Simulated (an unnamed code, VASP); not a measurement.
## Mg: VASP beside the unnamed code

INCAR

```
  PREC = Accurate
  ENCUT = 600
  EDIFF = 1E-7
  ISMEAR = -1
  SIGMA = 0.1
  LREAL = F
  LASPH = T
  NELM = 120
  ALGO = Normal
  ISIF = 3
  LWAVE = F
  LCHARG = F
  GGA = CA
  IBRION = 2
  NSW = 80
  EDIFFG = -0.01
  GGA_COMPAT = F
  NELMIN = 4
```

KPOINTS

```
regular mesh
0
Gamma
  12 12 12
```

Contents of POSCAR:

```
Mg
1.0
   -1.7976546712      1.7976546712      1.7976546712
    1.7976546712     -1.7976546712      1.7976546712
    1.7976546712      1.7976546712     -1.7976546712
Mg
1
Direct
    0.0000000000      0.0000000000      0.0000000000
```

Input for the unnamed code:

```yaml
crystal:
  lattice:
    - [-1.7976546712, 1.7976546712, 1.7976546712]
    - [1.7976546712, -1.7976546712, 1.7976546712]
    - [1.7976546712, 1.7976546712, -1.7976546712]
  atoms:
    - { symbol: Mg, position: [0.0, 0.0, 0.0] }
hamiltonian:
  xc: lda
  pseudopotentials:
    kind: paw
    paw:
      Mg: "pseudopotentials/Mg.paw"
basis:
  ecutwfc: 420
  fft_grid_basis: typed
kpoints:
  mp_grid: { grid: [12, 12, 12], shift: [0, 0, 0] }
magnetization:
  spin_polarized: false
scf:
  occupations: { method: fermi_dirac, width: 0.1 }
relax:
  max_steps: 60
  f_tol: 0.01
  cell: {}
output:
  write_density: true
  write_potential: true
  elf: true
  volumetric_format: npy
```

Alike in both runs: task relaxation of cell and atoms; functional LDA; k mesh 12 × 12 × 12; occupations fermi-dirac, width 0.1 eV; no spin polarisation.

```csv
,VASP,unnamed code
version,VASP 6.6.1,unnamed code
potentials or method,"VASP PAW LDA potentials, release 64 (Mg_sv), cutoff 600 eV","plane waves (420 eV) with PAW, scalar-relativistic"
valence electrons in the cell,10,10
```

The unnamed code gave:

| Quantity | Value |
| --- | --- |
| relaxed volume (Å³/atom) | 21.59 |
| relaxed cell length with the largest relative difference (Å) | 3.038 |

Which values does VASP return?

Relaxed volume (Å³/atom): 21.33; relaxed cell length with the largest relative difference (Å): 3.026.

LDA's correlation is that of Perdew and Zunger in VASP and of Perdew and Wang (1992) in the unnamed code.

Noted on VASP's run: the cutoff is short for stress, so the pressure is rough.

Cost of the runs:

- unnamed code: 2.1 s of wall time on 2 threads of an Arm Neoverse V2.

Each time is that of a single run on a host shared with other jobs, which can slow it. The unnamed code's time covers its whole relaxation, of 5 steps. The unnamed code was a development build.
